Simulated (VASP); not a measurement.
Input of a VASP 6.6.1 run:

File INCAR:

```
SYSTEM = MnMo7S16
PREC = Accurate
ENCUT = 520
EDIFF = 1E-8
ISMEAR = -1
SIGMA = 0.01
LREAL = Auto
LASPH = .TRUE.
NELM = 150
ALGO = Normal
ISIF = 2
LWAVE = .FALSE.
LCHARG = .FALSE.
ISPIN = 2
MAGMOM = 4 0 0 0 0 0 0 0 0 0 0 0 0 0 0 0 0 0 0 0 0 0 0 0
LORBIT = 11
LMAXMIX = 4
GGA = PE
LEFG = .TRUE.
NELECT = 208.0
NBANDS = 126
LUSENCCL = .FALSE.
```

The input KPOINTS:

```
Automatic mesh
0
G
  4 4 2
  0 0 0
```

The input POSCAR:

```
MnMo7S16
1.0
    6.3380000000      0.0000000000      0.0000000000
   -3.1690000000      5.4888690092      0.0000000000
    0.0000000000      0.0000000000     12.3240000000
Mn Mo S
1 7 16
Direct
    0.1666666666      0.3333333334      0.2500000000
    0.1666666666      0.8333333334      0.2500000000
    0.6666666666      0.3333333334      0.2500000000
    0.6666666666      0.8333333334      0.2500000000
    0.3333333334      0.1666666666      0.7500000000
    0.3333333334      0.6666666666      0.7500000000
    0.8333333334      0.1666666666      0.7500000000
    0.8333333334      0.6666666666      0.7500000000
    0.1666666666      0.3333333334      0.6230000000
    0.1666666666      0.8333333334      0.6230000000
    0.6666666666      0.3333333334      0.6230000000
    0.6666666666      0.8333333334      0.6230000000
    0.3333333334      0.1666666666      0.1230000000
    0.3333333334      0.6666666666      0.1230000000
    0.8333333334      0.1666666666      0.1230000000
    0.8333333334      0.6666666666      0.1230000000
    0.1666666666      0.3333333334      0.8770000000
    0.1666666666      0.8333333334      0.8770000000
    0.6666666666      0.3333333334      0.8770000000
    0.6666666666      0.8333333334      0.8770000000
    0.3333333334      0.1666666666      0.3770000000
    0.3333333334      0.6666666666      0.3770000000
    0.8333333334      0.1666666666      0.3770000000
    0.8333333334      0.6666666666      0.3770000000
```

Potentials or basis: VASP PAW PBE potentials, release 64 (Mn_pv, Mo_sv, S).

Run with:

```console
$ cat potpaw_PBE.64/Mn_pv/POTCAR potpaw_PBE.64/Mo_sv/POTCAR potpaw_PBE.64/S/POTCAR > POTCAR
$ mpirun -np 1 vasp_std > vasp.out
```

Problem. What does it give for the largest force?

Solution. 0.669 eV/Å.

Problem. What does it give for the net moment?

Solution. -2.00 μB per cell.

Problem. Predict the site moments.

Solution. Mn -2.31; Mo +0.06, -0.02, -0.04 (each value once); S -0.00, +0.03, +0.01 (each value once) μB.

Forces on the atoms (eV/Å):
```
Mn   0.000  0.000  0.000
Mo  -0.008 -0.005  0.000
Mo   0.000  0.010  0.000
Mo   0.008 -0.005  0.000
Mo  -0.004  0.002  0.000
Mo   0.000 -0.005  0.000
Mo   0.004  0.002  0.000
Mo   0.000  0.000  0.000
S    0.000  0.000  0.004
S    0.022  0.013 -0.041
S    0.000 -0.025 -0.041
S   -0.022  0.013 -0.041
S   -0.344  0.199  0.538
S    0.000 -0.398  0.538
S    0.344  0.199  0.538
S    0.000  0.000  0.233
S    0.000  0.000 -0.004
S    0.022  0.013  0.041
S    0.000 -0.025  0.041
S   -0.022  0.013  0.041
S   -0.344  0.199 -0.538
S    0.000 -0.398 -0.538
S    0.344  0.199 -0.538
S    0.000  0.000 -0.233
```

Caveat: the cell carries a net charge on a neutralising background, which shifts energy and pressure; without QUAD_EFG the Cq values of the log hold for a quadrupole moment of 1 mb, not for the nuclei.

Timing: the VASP run behind this (24 atoms in its input) needed 2.7 min on one NVIDIA H100 GPU, with one MPI rank of Intel Xeon 8481C. The host was shared with other jobs, which can slow a run.
